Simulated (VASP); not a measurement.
# BN in VASP: further runs

The runs below take BN through single point, with PBE+D3(BJ).

All numbers are computed with VASP 6.6.1; they aren't measurements. Logs are shortened: lines on timing, memory, paths and dates and some standing lists are left out, and cuts for length are marked.

### Step 1. The cell of the first run

The cell holds a slab with vacuum, 8 atoms: a = 2.505 Å, b = 2.505 Å, c = 25.018 Å, α = 90.00°, β = 90.00°, γ = 60.07°.

### Step 2. Single point, PBE+D3(BJ)

The input, INCAR:

```
SYSTEM = BN
PREC = Accurate ; ENCUT = 520
EDIFF = 1E-6 ; ISMEAR = 0
SIGMA = 0.05 ; LREAL = .FALSE.
LASPH = .TRUE. ; NELM = 60
ALGO = Normal ; ISIF = 2
LWAVE = .FALSE. ; LCHARG = .TRUE.
LDIPOL = .TRUE. ; IDIPOL = 3
DIPOL = 0.5 0.5 0.500 ; GGA = PE
IVDW = 12 ; LELF = .TRUE.
LVHAR = .TRUE. ; LVACPOTAV = .TRUE.
NBANDS = 26
```

The input, KPOINTS:

```
regular mesh
0
G
  12 12 1
  0 0 0
```

The input, POSCAR:

```
BN
1.0
    2.5051851807      0.0000000000      0.0000000000
    1.2500915888      2.1709960408      0.0000000000
    0.0000000000      0.0000000000     25.0184465684
B N
4 4
Direct
    0.4998931263      0.4998931263      0.2997788044
    0.9998931263      0.9998931263      0.4332596015
    0.4998931263      0.4998931263      0.5667403985
    0.9998931263      0.9998931263      0.7002211956
    0.8334068837      0.8334068837      0.2997788044
    0.3334068837      0.3334068837      0.4332596015
    0.8334068837      0.8334068837      0.5667403985
    0.3334068837      0.3334068837      0.7002211956
```

Potentials or basis: VASP PAW PBE potentials, release 64 (B, N).

Command:

```console
> cat potpaw_PBE.64/B/POTCAR potpaw_PBE.64/N/POTCAR > POTCAR
> mpirun -np 1 vasp_std > vasp.out
```

OUTCAR:

```text
SYSTEM = BN
   PREC = Accurate
   ENCUT = 520
   EDIFF = 1E-6
   ISMEAR = 0
   LREAL = .FALSE.
   LASPH = .TRUE.
   NELM = 60
   ISIF = 2
   GGA = PE
   IVDW = 12
 IVDW          = 12

 ion  position               nearest neighbor table
   1  0.500  0.500  0.300-   5 1.45   5 1.45   5 1.45
   2  1.000  1.000  0.433-   6 1.45   6 1.45   6 1.45
   3  0.500  0.500  0.567-   7 1.45   7 1.45   7 1.45
   4  1.000  1.000  0.700-   8 1.45   8 1.45   8 1.45
   5  0.833  0.833  0.300-   1 1.45   1 1.45   1 1.45
   6  0.333  0.333  0.433-   2 1.45   2 1.45   2 1.45
   7  0.833  0.833  0.567-   3 1.45   3 1.45   3 1.45
   8  0.333  0.333  0.700-   4 1.45   4 1.45   4 1.45

  LATTYP: Found a base centered orthorhombic cell.
 ALAT       =     2.5076849351
 B/A-ratio  =     1.7297483270
 C/A-ratio  =     9.9767104784

  Lattice vectors:

 A1 = (  -1.2500915888,  -2.1709960408,   0.0000000000)
 A2 = (   2.5051851807,   0.0000000000,   0.0000000000)
 A3 = (   0.0000000000,   0.0000000000,  25.0184465684)

Analysis of symmetry for initial positions (statically):
=====================================================================
 Subroutine PRICEL returns:
 Original cell was already a primitive cell.

 Routine SETGRP: Setting up the symmetry group for a
 base centered orthorhombic supercell.

 Subroutine GETGRP returns: Found  4 space group operations
 (whereof  2 operations were pure point group operations)
 out of a pool of  8 trial point group operations.

The static configuration has the point symmetry C_1h.
 The point group associated with its full space group is C_2v.

Analysis of symmetry for dynamics (positions and initial velocities):
=====================================================================
 Subroutine PRICEL returns:
 Original cell was already a primitive cell.

 Routine SETGRP: Setting up the symmetry group for a
 base centered orthorhombic supercell.

 Subroutine GETGRP returns: Found  4 space group operations
 (whereof  2 operations were pure point group operations)
 out of a pool of  8 trial point group operations.

The dynamic configuration has the point symmetry C_1h.
 The point group associated with its full space group is C_2v.

 Subroutine INISYM returns: Found  4 space group operations
 (whereof  2 operations are pure point group operations),
 and found     1 'primitive' translations

----------------------------------------------------------------------------------------

                                     Primitive cell

  volume of cell :     136.0690

  direct lattice vectors                    reciprocal lattice vectors
     2.505185181  0.000000000  0.000000000     0.399172088 -0.229849185  0.000000000
     1.250091589  2.170996041  0.000000000     0.000000000  0.460618067  0.000000000
     0.000000000  0.000000000 25.018446568     0.000000000  0.000000000  0.039970507

  length of vectors
     2.505185181  2.505185181 25.018446568     0.460618067  0.460618067  0.039970507

  position of ions in fractional coordinates (direct lattice)
     0.499893126  0.499893126  0.299778804
     0.999893126  0.999893126  0.433259601
     0.499893126  0.499893126  0.566740399
     0.999893126  0.999893126  0.700221196
     0.833406884  0.833406884  0.299778804
     0.333406884  0.333406884  0.433259601
     0.833406884  0.833406884  0.566740399
     0.333406884  0.333406884  0.700221196

  ion indices of the primitive-cell ions
   primitive index   ion index
                 1           1
                 2           2
                 3           3
                 4           4
                 5           5
                 6           6
                 7           7
                 8           8

----------------------------------------------------------------------------------------

 KPOINTS: regular mesh

Automatic generation of k-mesh.
 Grid dimensions read from file:
 generate k-points for:   12   12    1

 Generating k-lattice:

  Cartesian coordinates                     Fractional coordinates (reciprocal lattice)
     0.033264341 -0.019154099  0.000000000     0.083333333  0.000000000  0.000000000
     0.000000000  0.038384839  0.000000000     0.000000000  0.083333333  0.000000000
     0.000000000  0.000000000  0.039970507     0.000000000  0.000000000  1.000000000

  Length of vectors
     0.038384839  0.038384839  0.039970507

  Shift w.r.t. Gamma in fractional coordinates (k-lattice)
     0.000000000  0.000000000  0.000000000

 Subroutine IBZKPT returns following result:
 ===========================================

 Found     43 irreducible k-points:

 Following reciprocal coordinates:
            Coordinates               Weight
  0.000000  0.000000  0.000000      1.000000
  0.083333 -0.000000  0.000000      4.000000
  0.166667  0.000000  0.000000      4.000000
  0.250000  0.000000  0.000000      4.000000
  0.333333  0.000000  0.000000      4.000000
  0.416667 -0.000000  0.000000      4.000000
[... 16 lines left out ...]
  0.500000  0.166667  0.000000      4.000000
 -0.416667  0.166667  0.000000      4.000000
 [... further k-points ...]
   k-points           NKPTS =     43   k-points in BZ     NKDIM =     43   number of bands    NBANDS=     26
   number of dos      NEDOS =    301   number of ions     NIONS =      8
   total plane-waves  NPLWV =  76800
   dimension x,y,z NGX =    20 NGY =   20 NGZ =  192
   dimension x,y,z NGXF=    40 NGYF=   40 NGZF=  384
   ions per type =               4   4
   NGX,Y,Z   is equivalent  to a cutoff of  13.27, 13.27, 12.76 a.u.
   NGXF,Y,Z  is equivalent  to a cutoff of  26.54, 26.54, 25.52 a.u.
 SYSTEM =  BN
   PREC   = accura    normal or accurate (medium, high low for compatibility)
   ISTART =      0    job   : 0-new  1-cont  2-samecut
   ICHARG =      2    charge: 1-file 2-atom 10-const
   ISPIN  =      1    spin polarized calculation?
   LNONCOLLINEAR =      F non collinear calculations
   LSORBIT =      F    spin-orbit coupling
   LASPH  =      T    aspherical Exc in radial PAW
   ENCUT  =  520.0 eV  38.22 Ry    6.18 a.u.   4.66  4.66 46.52*2*pi/ulx,y,z
   NELM   =     60;   NELMIN=  2; NELMDL= -5     # of ELM steps
   EDIFF  = 0.1E-05   stopping-criterion for ELM
   LREAL  =      F    real-space projection
   EDIFFG = 0.1E-04   stopping-criterion for IOM
   NSW    =      0    number of steps for IOM
   IBRION =     -1    ionic relax: 0-MD 1-quasi-New 2-CG
   NFREE  =      0    steps in history (QN), initial steepest desc. (CG)
   ISIF   =      2    stress and relaxation
   ISYM   =      2    0-nonsym 1-usesym 2-fastsym
   POTIM  = 0.5000    time-step for ionic-motion
   TEBEG  =    0.0;   TEEND  =   0.0 temperature during run
   PSTRESS=    0.0 pullay stress
   NELECT =      32.0000    total number of electrons
   NUPDOWN=      -1.0000    fix difference up-down
   EMIN   =  10.00;   EMAX   =-10.00  energy-range for DOS
   EFERMI =   0.00;   METHOD = LEGACY
   ISMEAR =     0;   SIGMA  =   0.05  broadening in eV -4-tet -1-fermi 0-gaus
   EFERMI_NEDOS =   21; number of points for ismear=-14 and -15
   IALGO  =     38    algorithm
   IMIX   =      4    mixing-type and parameters
     AMIX     =   0.40;   BMIX     =  1.00
     AMIX_MAG =   1.60;   BMIX_MAG =  1.00
  volume/ion in A,a.u.               =      17.01       114.78
  Fermi-wavevector in a.u.,A,eV,Ry     =   1.010505  1.909577 13.893183  1.021120
  Thomas-Fermi vector in A             =   2.143498
   LORBIT       =      0    0 simple, 1 ext, 2 COOP (PROOUT), +10 PAW based schemes
   GGA     = PE    functional components
   LHFCALC =     F    Hartree Fock is set to
   AEXX    =    0.0000 exact exchange contribution
   IVDW    =    12    specifies the selected vdW correction
   LEPSILON=     F    determine dielectric tensor
   LRPA    =     F    only Hartree local field effects (RPA)
 non-spin polarized calculation
 Gauss-broadening in eV      SIGMA  =   0.05
  energy-cutoff  :      520.00
  volume of cell :      136.07
 maximum number of plane-waves:      3713
   NGX =  9   NGY =  9   NGZ = 93

 dipolmoment           0.000000      0.000000     -0.000000 electrons x Angstroem

 number of electron      31.9999998 magnetization

 dipolmoment           0.000000      0.000000      0.000000 electrons x Angstroem

 Free energy of the ion-electron system (eV)
  ---------------------------------------------------
  ext. energy  EPLUGINS =         0.00000000
  ---------------------------------------------------
  free energy    TOTEN  =       -70.32721851 eV

  energy without entropy =      -70.32721851  energy(sigma->0) =      -70.32721851

 E-fermi :  -1.1673     XC(G=0):  -5.6964

 val. band max:       -1.4390707255   @ k =  -0.3333   0.3333   0.0000
 cond. band min:       2.4013962747   @ k =   0.5000   0.5000   0.0000
 fundamental gap:      3.8404670001
 Fermi energy:        -1.1672571560

 k-point     1 :       0.0000    0.0000    0.0000
  band No.  band energies     occupation
      1     -19.3026      2.00000
      2     -19.2263      2.00000
      3     -19.1386      2.00000
      4     -19.0749      2.00000
      5      -7.5536      2.00000
      6      -7.0875      2.00000
[... 18 lines left out ...]
     25       9.4013      0.00000
     26      10.0200      0.00000

 k-point     2 :       0.0833   -0.0000    0.0000
  band No.  band energies     occupation
      1     -19.1674      2.00000
      2     -19.0922      2.00000
      3     -19.0059      2.00000
      4     -18.9432      2.00000
      5      -7.3683      2.00000
      6      -6.9065      2.00000
[... 18 lines left out ...]
     25       9.5093      0.00000
[... 608 lines left out ...]
     25      10.5753      0.00000
     26      10.7760      0.00000

 k-point    24 :      -0.4167    0.1667    0.0000
  band No.  band energies     occupation
      1     -15.8742      2.00000
      2     -15.8703      2.00000
      3     -15.8553      2.00000
      4     -15.8553      2.00000
      5     -10.1011      2.00000
      6     -10.1008      2.00000
[... 18 lines left out ...]
     25      11.5310      0.00000
     26      11.5387      0.00000

 [... further k-points ...]

------------------------ aborting loop because EDIFF is reached ----------------------------------------

 Edisp (eV)   -0.98085

 E8    (eV) :    -0.2945

  FORCE on cell =-STRESS in cart. coord.  units (eV):
  Direction    XX          YY          ZZ          XY          YZ          ZX
  --------------------------------------------------------------------------------------
  -------------------------------------------------------------------------------------
  Total       0.24832     0.20207    -0.02528     0.04016     0.00000    -0.00000
  in kB       2.92388     2.37937    -0.29761     0.47281     0.00000    -0.00000
  external pressure =        1.67 kB  Pullay stress =        0.00 kB

 VOLUME and BASIS-vectors are now :
 -----------------------------------------------------------------------------
  energy-cutoff  :      520.00
  volume of cell :      136.07
      direct lattice vectors                 reciprocal lattice vectors
     2.505185181  0.000000000  0.000000000     0.399172088 -0.229849185  0.000000000
     1.250091589  2.170996041  0.000000000     0.000000000  0.460618067  0.000000000
     0.000000000  0.000000000 25.018446568     0.000000000  0.000000000  0.039970507

 POSITION                                       TOTAL-FORCE (eV/Angst)
 -----------------------------------------------------------------------------------
      1.87724      1.08527      7.50000         0.006719      0.003884      0.014692
      3.75488      2.17076     10.83948        -0.000129     -0.000075      0.002585
      1.87724      1.08527     14.17896        -0.000129     -0.000075     -0.002585
      3.75488      2.17076     17.51845         0.006719      0.003884     -0.014692
      3.12967      1.80932      7.50000        -0.006647     -0.003843     -0.021516
      1.25204      0.72383     10.83948         0.000057      0.000033      0.001938
      3.12967      1.80932     14.17896         0.000057      0.000033     -0.001938
      1.25204      0.72383     17.51845        -0.006647     -0.003843      0.021516
 -----------------------------------------------------------------------------------
    total drift:                                0.000082      0.000048      0.000001

  FREE ENERGIE OF THE ION-ELECTRON SYSTEM (eV)
  ---------------------------------------------------
  free  energy   TOTEN  =       -71.3080645193 eV

  energy  without entropy=      -71.3080645193  energy(sigma->0) =      -71.30806452

 vacuum level on the upper side and lower side of the slab         4.309         4.309
```

Wall time 2.8 min (1 thread of Intel Xeon Platinum 8375C at 2.90GHz (Ice Lake), shared host); peak memory 0.31 GiB.

Results:

```yaml
Free_energy: -71.3081 eV
Largest_force: 0.023 eV/Å
Band_gap_on_the_k_mesh: 3.84 eV (least direct gap 4.23 eV)
Dispersion_energy_per_atom: -0.123 eV
```

Forces on the atoms (eV/Å):
```
B    0.007  0.004  0.015
B    0.000  0.000  0.003
B    0.000  0.000 -0.003
B    0.007  0.004 -0.015
N   -0.007 -0.004 -0.022
N    0.000  0.000  0.002
N    0.000  0.000 -0.002
N   -0.007 -0.004  0.022
```

Levels at points of the mesh, in eV from the valence-band top:
| k point | band 14 | band 15 | band 16 | band 17 | band 18 | band 19 |
| --- | --- | --- | --- | --- | --- | --- |
| (0.00, 0.00, 0.00) | -1.42 | -1.41 | -1.41 | 4.79 | 4.99 | 5.79 |
| (0.50, 0.00, 0.00) | -1.06 | -1.01 | -1.01 | 4.65 | 4.65 | 4.79 |
| (0.50, 0.50, 0.00) | -1.19 | -0.81 | -0.50 | 3.84 | 4.34 | 5.03 |

### Step 3. Single point, PBE+D3(BJ)

The input, INCAR:

```
SYSTEM = BN
PREC = Accurate
ENCUT = 520
EDIFF = 1E-7
ISMEAR = 0
SIGMA = 0.05
LREAL = .FALSE.
LASPH = .TRUE.
NELM = 100
ALGO = Normal
ISIF = 2
LWAVE = .FALSE.
LCHARG = .FALSE.
LDIPOL = .TRUE.
IDIPOL = 3
DIPOL = 0.5 0.5 0.500
GGA = PE
IVDW = 12
NBANDS = 26
```

KPOINTS is that of step 2.

The input, POSCAR:

```
BN
1.0
    2.5051851807      0.0000000000      0.0000000000
    1.2500915888      2.1709960408      0.0000000000
    0.0000000000      0.0000000000     25.0184465684
B N
4 4
Direct
    0.4999733206      0.4999733206      0.2992454430
    0.9998235966      0.9998235966      0.4332422729
    0.4998236154      0.4998236154      0.5667576423
    0.9999733603      0.9999733603      0.7007546512
    0.8334656351      0.8334656351      0.2991764128
    0.3333374093      0.3333374093      0.4332378950
    0.8333374280      0.8333374280      0.5667620080
    0.3334656747      0.3334656747      0.7008236749
```

Potentials or basis: VASP PAW PBE potentials, release 64 (B, N).

Command:

```console
> cat potpaw_PBE.64/B/POTCAR potpaw_PBE.64/N/POTCAR > POTCAR
> mpirun -np 1 vasp_std > vasp.out
```

OUTCAR:

```text
SYSTEM = BN
   PREC = Accurate
   ENCUT = 520
   EDIFF = 1E-7
   ISMEAR = 0
   LREAL = .FALSE.
   LASPH = .TRUE.
   NELM = 100
   ISIF = 2
   GGA = PE
   IVDW = 12
 IVDW          = 12

 ion  position               nearest neighbor table
   1  0.500  0.500  0.299-   5 1.45   5 1.45   5 1.45
   2  1.000  1.000  0.433-   6 1.45   6 1.45   6 1.45
   3  0.500  0.500  0.567-   7 1.45   7 1.45   7 1.45
[... 925 lines left out ...]
  -------------------------------------------------------------------------------------
  Total       0.25533     0.20304    -0.05306     0.04540     0.00000     0.00000
  in kB       3.00640     2.39074    -0.62475     0.53460     0.00000     0.00000
  external pressure =        1.59 kB  Pullay stress =        0.00 kB

 VOLUME and BASIS-vectors are now :
 -----------------------------------------------------------------------------
  energy-cutoff  :      520.00
  volume of cell :      136.07
      direct lattice vectors                 reciprocal lattice vectors
     2.505185181  0.000000000  0.000000000     0.399172088 -0.229849185  0.000000000
     1.250091589  2.170996041  0.000000000     0.000000000  0.460618067  0.000000000
     0.000000000  0.000000000 25.018446568     0.000000000  0.000000000  0.039970507

 POSITION                                       TOTAL-FORCE (eV/Angst)
 -----------------------------------------------------------------------------------
      1.87754      1.08544      7.48666         0.003645      0.002107     -0.008580
      3.75461      2.17061     10.83905         0.000143      0.000083     -0.000559
      1.87698      1.08512     14.17940         0.000143      0.000083      0.000559
      3.75518      2.17094     17.53179         0.003645      0.002107      0.008580
      3.12989      1.80945      7.48493        -0.003578     -0.002069      0.005595
      1.25177      0.72367     10.83894        -0.000209     -0.000121      0.001248
      3.12941      1.80917     14.17951        -0.000209     -0.000121     -0.001248
      1.25226      0.72395     17.53352        -0.003578     -0.002069     -0.005595
 -----------------------------------------------------------------------------------
    total drift:                               -0.000021     -0.000012      0.009009

  FREE ENERGIE OF THE ION-ELECTRON SYSTEM (eV)
  ---------------------------------------------------
  free  energy   TOTEN  =       -71.3082256704 eV

  energy  without entropy=      -71.3082256704  energy(sigma->0) =      -71.30822567

 vacuum level on the upper side and lower side of the slab         4.256         4.255
```

stdout:

```text
POSCAR found type information on POSCAR B N
 POSCAR found :  2 types and       8 ions
 scaLAPACK will be used
 LDA part: xc-table for (Slater+PW92), standard interpolation
 POSCAR, INCAR and KPOINTS ok, starting setup
 FFT: planning ... GRIDC
 FFT: planning ... GRID_SOFT
 FFT: planning ... GRID
 WAVECAR not read
 entering main loop
```

Wall time 2.8 min (1 thread of Intel Xeon Platinum 8375C at 2.90GHz (Ice Lake), shared host); peak memory 0.32 GiB.

Results:

```
Free energy                : -71.3082 eV
Largest force              : 0.010 eV/Å
Band gap on the k mesh     : 3.85 eV (least direct gap 4.24 eV)
Dispersion energy per atom : -0.122 eV
```

Forces in eV/Å, atoms in the order of the input:
```
B    0.004  0.002 -0.009
B    0.000  0.000 -0.001
B    0.000  0.000  0.001
B    0.004  0.002  0.009
N   -0.004 -0.002  0.006
N    0.000  0.000  0.001
N    0.000  0.000 -0.001
N   -0.004 -0.002 -0.006
```

(Continued in part 2 of 2.)
